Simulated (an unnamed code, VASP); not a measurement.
**Li3Hf3Pb in VASP and in the unnamed code**

The input INCAR:

```
SYSTEM = Li3Hf3Pb
PREC = Accurate
ENCUT = 600
EDIFF = 1E-6
ISMEAR = 0
SIGMA = 0.1
LREAL = .False.
LASPH = .True.
NELM = 100
ALGO = Fast
ISIF = 3
LWAVE = .False.
LCHARG = .False.
GGA = PE
IBRION = 2
NSW = 100
EDIFFG = -0.01
```

File KPOINTS:

```
Automatic mesh
0
Gamma
  6 6 6
  0 0 0
```

Contents of POSCAR:

```
Li3Hf3Pb
1.0
    2.7123841207      1.5659957022      5.4080451267
   -2.7123841207      1.5659957022      5.4080451267
    0.0000000000     -3.1319914045      5.4080451267
Li Hf Pb
3 3 1
Direct
    0.4754170839      0.5245829161      0.0000000000
    0.0000000000      0.4754170839      0.5245829161
    0.5245829161      0.0000000000      0.4754170839
    0.5000000000      0.1389528516      0.8610471484
    0.1389528516      0.8610471484      0.5000000000
    0.8610471484      0.5000000000      0.1389528516
    0.0000000000      0.0000000000      0.0000000000
```

Input for the unnamed code:

```yaml
crystal:
  lattice:
    - [2.7123841207, 1.5659957022, 5.4080451267]
    - [-2.7123841207, 1.5659957022, 5.4080451267]
    - [0.0, -3.1319914045, 5.4080451267]
  atoms:
    - { symbol: Li, position: [0.4754170839, 0.5245829161, 0.0] }
    - { symbol: Li, position: [0.0, 0.4754170839, 0.5245829161] }
    - { symbol: Li, position: [0.5245829161, 0.0, 0.4754170839] }
    - { symbol: Hf, position: [0.5, 0.1389528516, 0.8610471484] }
    - { symbol: Hf, position: [0.1389528516, 0.8610471484, 0.5] }
    - { symbol: Hf, position: [0.8610471484, 0.5, 0.1389528516] }
    - { symbol: Pb, position: [0.0, 0.0, 0.0] }
basis:
  ecutwfc: 420
kpoints:
  mp_grid: { grid: [6, 6, 6] }
hamiltonian:
  xc: pbe
scf:
  occupations: { method: gaussian, width: 0.1 }
output:
  forces: true
  stress: true
  eigenvalues: true
  write_density: true
  write_potential: true
  elf: true
  volumetric_format: npy
relax:
  adjacent_minimum: "off"
  f_tol: 0.01
  max_steps: 80
  cell: { stress_tol: 0.05 }
```

Change from the starting cell: the structure that the rattled cell fell into.

Alike in both runs: task relaxation of cell and atoms; functional PBE; k mesh 6 × 6 × 6; occupations gaussian, width 0.1 eV; no spin polarisation.

```csv
,VASP,unnamed code
version,VASP 6.6.1,unnamed code
potentials or method,"VASP PAW PBE potentials, release 64 (Li_sv, Hf_pv, Pb_d)","scalar-relativistic, plane waves, PAW"
plane-wave cutoff (eV),600,420
valence electrons in the cell,53,101
```

VASP gave:

- gap on the k mesh at the Fermi level, each at its own relaxed structure (eV): none
- relaxed volume (Å³/atom): 19.61
- relaxed length of the cell vector where the two differ most in proportion (Å): 6.247

**Question.** Estimate the unnamed code's values.

**Answer.** gap on the k mesh at the Fermi level, each at its own relaxed structure (eV): none; relaxed volume (Å³/atom): 19.67; relaxed length of the cell vector where the two differ most in proportion (Å): 6.255.

A gap of «none» marks a metal or a gap that the smearing closes. VASP's potentials hold 53 valence electrons a cell and the unnamed code's 101, so a difference there can come from the potentials and not from the codes.

Neither program's run includes spin-orbit coupling. Noted on VASP's run: the cutoff is under 1.25 times that of the potentials, so the pressure is a little rough.

Cost of the runs:

- unnamed code: 68 s of wall time on 1 thread of an Intel Xeon 6975P-C (Granite Rapids), started by `dft run input.yaml --threads 1 --pin off --max-ram 2560MiB --backend cpu --events-out ev --progress --plain --runs-dir out`.

Each run was timed once on a host shared with other jobs, which can slow it. The unnamed code's time covers its whole relaxation, of 5 steps. The unnamed code was a development build.
